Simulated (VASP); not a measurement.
# MoS2 in VASP: single point with PBEsol

Aim: the single point of MoS2 with PBEsol.

Program: VASP 6.6.1. These are calculated values, not measurements. Logs are shortened: lines on timing, memory, paths and dates and some standing lists are left out, and cuts for length are marked.

## 1. The cell of the first run

The cell holds a slab with vacuum, 3 atoms: a = 3.184 Å, b = 3.184 Å, c = 17.335 Å, α = 90.00°, β = 90.00°, γ = 120.00°.

## 2. Single point, PBEsol

INCAR reads:

```
SYSTEM = MoS2
  PREC = Accurate
  ENCUT = 500
  EDIFF = 1E-6
  ISMEAR = 1
  SIGMA = 0.1
  LREAL = .False.
  LASPH = .True.
  NELM = 120
  ALGO = Normal
  ISIF = 2
  LWAVE = .False.
  LCHARG = .False.
  GGA = PS
  NBANDS = 20
  GGA_COMPAT = .False.
```

KPOINTS reads:

```
regular mesh
0
Gamma
  8 8 2
  0 0 0
```

POSCAR reads:

```
MoS2
1.0
    3.1841260000      0.0000000000      0.0000000000
   -1.5920630000      2.7575340000      0.0000000000
    0.0000000000      0.0000000000     17.3346000000
Mo S
1 2
Direct
    0.0000000000      0.0000000000      0.0000000000
    0.3333333333      0.6666666667      0.0894930000
    0.3333333333      0.6666666667      0.9105070000
```

Potentials or basis: VASP PAW PBE potentials, release 64 (Mo_sv, S).

Command:

```console
> cat potpaw_PBE.64/Mo_sv/POTCAR potpaw_PBE.64/S/POTCAR > POTCAR
> mpirun -np 1 vasp_std > vasp.out
```

OUTCAR:

```text
SYSTEM = MoS2
   PREC = Accurate
   ENCUT = 500
   EDIFF = 1E-6
   ISMEAR = 1
   LREAL = .False.
   LASPH = .True.
   NELM = 120
   ISIF = 2
   GGA = PS

 ion  position               nearest neighbor table
   1  0.000  0.000  0.000-   2 2.41   3 2.41   2 2.41   3 2.41   2 2.41   3 2.41
   2  0.333  0.667  0.089-   1 2.41   1 2.41   1 2.41
   3  0.333  0.667  0.911-   1 2.41   1 2.41   1 2.41

  LATTYP: Found a hexagonal cell.
 ALAT       =     3.1841260000
 C/A-ratio  =     5.4440684822

  Lattice vectors:

 A1 = (   3.1841260000,   0.0000000000,   0.0000000000)
 A2 = (  -1.5920630000,   2.7575340000,   0.0000000000)
 A3 = (   0.0000000000,   0.0000000000,  17.3346000000)

Analysis of symmetry for initial positions (statically):
=====================================================================
 Subroutine PRICEL returns:
 Original cell was already a primitive cell.

 Routine SETGRP: Setting up the symmetry group for a
 hexagonal supercell.

 Subroutine GETGRP returns: Found 12 space group operations
 (whereof 12 operations were pure point group operations)
 out of a pool of 24 trial point group operations.

The static configuration has the point symmetry D_3h.

Analysis of symmetry for dynamics (positions and initial velocities):
=====================================================================
 Subroutine PRICEL returns:
 Original cell was already a primitive cell.

 Routine SETGRP: Setting up the symmetry group for a
 hexagonal supercell.

 Subroutine GETGRP returns: Found 12 space group operations
 (whereof 12 operations were pure point group operations)
 out of a pool of 24 trial point group operations.

The dynamic configuration has the point symmetry D_3h.

 Subroutine INISYM returns: Found 12 space group operations
 (whereof 12 operations are pure point group operations),
 and found     1 'primitive' translations

----------------------------------------------------------------------------------------

                                     Primitive cell

  volume of cell :     152.2036

  direct lattice vectors                    reciprocal lattice vectors
     3.184126000  0.000000000  0.000000000     0.314057924  0.181321427  0.000000000
    -1.592063000  2.757534000  0.000000000     0.000000000  0.362642854  0.000000000
     0.000000000  0.000000000 17.334600000     0.000000000  0.000000000  0.057688092

  length of vectors
     3.184126000  3.184125996 17.334600000     0.362642854  0.362642854  0.057688092

  position of ions in fractional coordinates (direct lattice)
     0.000000000  0.000000000  0.000000000
     0.333333333  0.666666667  0.089493000
     0.333333333  0.666666667  0.910507000

  ion indices of the primitive-cell ions
   primitive index   ion index
                 1           1
                 2           2
                 3           3

----------------------------------------------------------------------------------------

 KPOINTS: regular mesh

Automatic generation of k-mesh.
 Grid dimensions read from file:
 generate k-points for:    8    8    2

 Generating k-lattice:

  Cartesian coordinates                     Fractional coordinates (reciprocal lattice)
     0.039257240  0.022665178  0.000000000     0.125000000  0.000000000  0.000000000
     0.000000000  0.045330357  0.000000000     0.000000000  0.125000000  0.000000000
     0.000000000  0.000000000  0.028844046     0.000000000  0.000000000  0.500000000

  Length of vectors
     0.045330357  0.045330357  0.028844046

  Shift w.r.t. Gamma in fractional coordinates (k-lattice)
     0.000000000  0.000000000  0.000000000

 Subroutine IBZKPT returns following result:
 ===========================================

 Found     20 irreducible k-points:

 Following reciprocal coordinates:
            Coordinates               Weight
  0.000000  0.000000  0.000000      1.000000
  0.125000 -0.000000  0.000000      6.000000
  0.250000 -0.000000  0.000000      6.000000
  0.375000  0.000000  0.000000      6.000000
  0.500000 -0.000000  0.000000      3.000000
  0.125000  0.125000  0.000000      6.000000
[... 12 lines left out ...]
  0.250000  0.250000  0.500000      6.000000
  0.375000  0.250000  0.500000      6.000000
   k-points           NKPTS =     20   k-points in BZ     NKDIM =     20   number of bands    NBANDS=     20
   number of dos      NEDOS =    301   number of ions     NIONS =      3
   total plane-waves  NPLWV =  72576
   dimension x,y,z NGX =    24 NGY =   24 NGZ =  126
   dimension x,y,z NGXF=    48 NGYF=   48 NGZF=  252
   ions per type =               1   2
   NGX,Y,Z   is equivalent  to a cutoff of  12.53, 12.53, 12.08 a.u.
   NGXF,Y,Z  is equivalent  to a cutoff of  25.06, 25.06, 24.17 a.u.
 SYSTEM =  MoS2
   PREC   = accura    normal or accurate (medium, high low for compatibility)
   ISTART =      0    job   : 0-new  1-cont  2-samecut
   ICHARG =      2    charge: 1-file 2-atom 10-const
   ISPIN  =      1    spin polarized calculation?
   LNONCOLLINEAR =      F non collinear calculations
   LSORBIT =      F    spin-orbit coupling
   LASPH  =      T    aspherical Exc in radial PAW
   ENCUT  =  500.0 eV  36.75 Ry    6.06 a.u.   5.81  5.81 31.60*2*pi/ulx,y,z
   NELM   =    120;   NELMIN=  2; NELMDL= -5     # of ELM steps
   EDIFF  = 0.1E-05   stopping-criterion for ELM
   LREAL  =      F    real-space projection
   EDIFFG = 0.1E-04   stopping-criterion for IOM
   NSW    =      0    number of steps for IOM
   IBRION =     -1    ionic relax: 0-MD 1-quasi-New 2-CG
   NFREE  =      0    steps in history (QN), initial steepest desc. (CG)
   ISIF   =      2    stress and relaxation
   ISYM   =      2    0-nonsym 1-usesym 2-fastsym
   POTIM  = 0.5000    time-step for ionic-motion
   TEBEG  =    0.0;   TEEND  =   0.0 temperature during run
   PSTRESS=    0.0 pullay stress
   NELECT =      26.0000    total number of electrons
   NUPDOWN=      -1.0000    fix difference up-down
   EMIN   =  10.00;   EMAX   =-10.00  energy-range for DOS
   EFERMI =   0.00;   METHOD = LEGACY
   ISMEAR =     1;   SIGMA  =   0.10  broadening in eV -4-tet -1-fermi 0-gaus
   EFERMI_NEDOS =   21; number of points for ismear=-14 and -15
   IALGO  =     38    algorithm
   IMIX   =      4    mixing-type and parameters
     AMIX     =   0.40;   BMIX     =  1.00
     AMIX_MAG =   1.60;   BMIX_MAG =  1.00
  volume/ion in A,a.u.               =      50.73       342.37
  Fermi-wavevector in a.u.,A,eV,Ry     =   0.908359  1.716550 11.226391  0.825116
  Thomas-Fermi vector in A             =   2.032276
   LORBIT       =      0    0 simple, 1 ext, 2 COOP (PROOUT), +10 PAW based schemes
   GGA     = PS    functional components
   LHFCALC =     F    Hartree Fock is set to
   AEXX    =    0.0000 exact exchange contribution
   IVDW    =     0    specifies the selected vdW correction
   LEPSILON=     F    determine dielectric tensor
   LRPA    =     F    only Hartree local field effects (RPA)
 non-spin polarized calculation
 Methfessel and Paxton  Order N= 1 SIGMA  =   0.10
  energy-cutoff  :      500.00
  volume of cell :      152.20
 maximum number of plane-waves:      3888
 NGX is ok and might be reduce to    24

 number of electron      25.9999998 magnetization

 Free energy of the ion-electron system (eV)
  ---------------------------------------------------
  ext. energy  EPLUGINS =         0.00000000
  ---------------------------------------------------
  free energy    TOTEN  =       -23.40648401 eV

  energy without entropy =      -23.40669641  energy(sigma->0) =      -23.40655481

 E-fermi :  -1.3724     XC(G=0):  -4.4112

 val. band max:       -1.4478009262   @ k =   0.0000   0.0000   0.5000
 cond. band min:       0.3369585052   @ k =   0.3750   0.2500   0.5000
 fundamental gap:      1.7847594314
 Fermi energy:        -1.3724294628

 k-point     1 :       0.0000    0.0000    0.0000
  band No.  band energies     occupation
      1     -62.2430      2.00000
      2     -36.4224      2.00000
      3     -36.2116      2.00000
      4     -36.2116      2.00000
      5     -15.5791      2.00000
      6     -14.2237      2.00000
[... 12 lines left out ...]
     19       4.3218      0.00000
     20       4.6580      0.00000

 k-point     2 :       0.1250   -0.0000    0.0000
  band No.  band energies     occupation
      1     -62.2374      2.00000
      2     -36.4113      2.00000
      3     -36.2681      2.00000
      4     -36.2244      2.00000
      5     -15.3498      2.00000
      6     -14.1320      2.00000
[... 12 lines left out ...]
     19       4.6206      0.00000
     20       5.4393      0.00000

 k-point     3 :       0.2500   -0.0000    0.0000
  band No.  band energies     occupation
      1     -62.2241      2.00000
      2     -36.4024      2.00000
      3     -36.3845      2.00000
      4     -36.2553      2.00000
      5     -14.7452      2.00000
      6     -13.8918      2.00000
[... 12 lines left out ...]
     19       5.4445      0.00000
     20       6.2992      0.00000

 k-point     4 :       0.3750    0.0000    0.0000
  band No.  band energies     occupation
      1     -62.2106      2.00000
      2     -36.5340      2.00000
      3     -36.3575      2.00000
      4     -36.2860      2.00000
      5     -14.0334      2.00000
      6     -13.6175      2.00000
[... 12 lines left out ...]
     19       6.2460      0.00000
     20       6.2791      0.00000

 k-point     5 :       0.5000   -0.0000    0.0000
  band No.  band energies     occupation
      1     -62.2051      2.00000
      2     -36.5877      2.00000
      3     -36.3463      2.00000
      4     -36.2986      2.00000
      5     -13.6884      2.00000
      6     -13.4906      2.00000
[... 12 lines left out ...]
     19       6.3926      0.00000
     20       6.7837      0.00000
[... 261 lines left out ...]
      6     -13.6973      2.00000
[... 12 lines left out ...]
     19       6.0768      0.00000
     20       6.9257      0.00000

 k-point    18 :       0.3750    0.1250    0.5000
  band No.  band energies     occupation
      1     -62.2051      2.00000
      2     -36.5587      2.00000
      3     -36.3464      2.00000
      4     -36.3289      2.00000
      5     -13.7024      2.00000
      6     -13.4790      2.00000
[... 12 lines left out ...]
     19       7.0906      0.00000
     20       7.1524      0.00000

 k-point    19 :       0.2500    0.2500    0.5000
  band No.  band energies     occupation
      1     -62.2051      2.00000
      2     -36.5187      2.00000
      3     -36.3702      2.00000
      4     -36.3464      2.00000
      5     -13.7161      2.00000
      6     -13.4673      2.00000
[... 12 lines left out ...]
     19       6.8935      0.00000
     20       7.2114      0.00000

 k-point    20 :       0.3750    0.2500    0.5000
  band No.  band energies     occupation
      1     -62.2011      2.00000
      2     -36.5233      2.00000
      3     -36.4134      2.00000
      4     -36.3385      2.00000
      5     -13.4676      2.00000
      6     -13.3579      2.00000
[... 12 lines left out ...]
     19       6.7115      0.00000
     20       7.9636      0.00000

------------------------ aborting loop because EDIFF is reached ----------------------------------------

  FORCE on cell =-STRESS in cart. coord.  units (eV):
  Direction    XX          YY          ZZ          XY          YZ          ZX
  --------------------------------------------------------------------------------------
  -------------------------------------------------------------------------------------
  Total       -1.4128058     -1.4128058     -0.4760590      0.0000000      0.0000000      0.0000000
  in kB      -14.8719566    -14.8719566     -5.0112542      0.0000000      0.0000000      0.0000000
  external PRESSURE =     -11.5850558 kB  Pullay stress =       0.0000000 kB

 VOLUME and BASIS-vectors are now :
 -----------------------------------------------------------------------------
  energy-cutoff  :      500.00
  volume of cell :      152.20
      direct lattice vectors                 reciprocal lattice vectors
     3.184126000  0.000000000  0.000000000     0.314057924  0.181321427  0.000000000
    -1.592063000  2.757534000  0.000000000     0.000000000  0.362642854  0.000000000
     0.000000000  0.000000000 17.334600000     0.000000000  0.000000000  0.057688092

 POSITION                                       TOTAL-FORCE (eV/Angst)
 -----------------------------------------------------------------------------------
      0.00000      0.00000      0.00000         0.000000     -0.000000      0.000000
     -0.00000      1.83836      1.55133        -0.000000     -0.000000     -0.145921
     -0.00000      1.83836     15.78327        -0.000000      0.000000      0.145921
 -----------------------------------------------------------------------------------
    total drift:                                0.000000     -0.000000     -0.000000

  FREE ENERGIE OF THE ION-ELECTRON SYSTEM (eV)
  ---------------------------------------------------
  free  energy   TOTEN  =       -23.4064840078 eV

  energy  without entropy=      -23.4066964120  energy(sigma->0) =      -23.40655481
```

It took 71 s on 1 thread of Intel Xeon 8481C, shared host; peak memory 0.26 GiB.

What came out:

| Item | Value |
| --- | --- |
| Free energy | -23.4065 eV |
| Largest force | 0.146 eV/Å |
| Band gap on the k mesh | 1.78 eV (least direct gap 1.99 eV) |

Forces in eV/Å, atoms in the order of the input:
```
Mo   0.000  0.000  0.000
S    0.000  0.000 -0.146
S    0.000  0.000  0.146
```

Levels at points of the mesh, in eV from the valence-band top:
| k point | band 11 | band 12 | band 13 | band 14 | band 15 | band 16 |
| --- | --- | --- | --- | --- | --- | --- |
| (0.00, 0.00, 0.00) | -1.58 | -1.58 | 0.00 | 2.74 | 2.74 | 3.03 |
| (0.50, 0.00, 0.00) | -1.87 | -1.03 | -0.68 | 2.20 | 2.73 | 3.85 |
| (0.00, 0.00, 0.50) | -1.58 | -1.58 | 0.00 | 2.74 | 2.74 | 3.03 |
| (0.50, 0.00, 0.50) | -1.87 | -1.03 | -0.68 | 2.20 | 2.73 | 3.85 |

Caveat: there is no dipole correction, which matters where the two faces differ; the PAW data sets were made with another functional, which shifts forces and pressure a little.
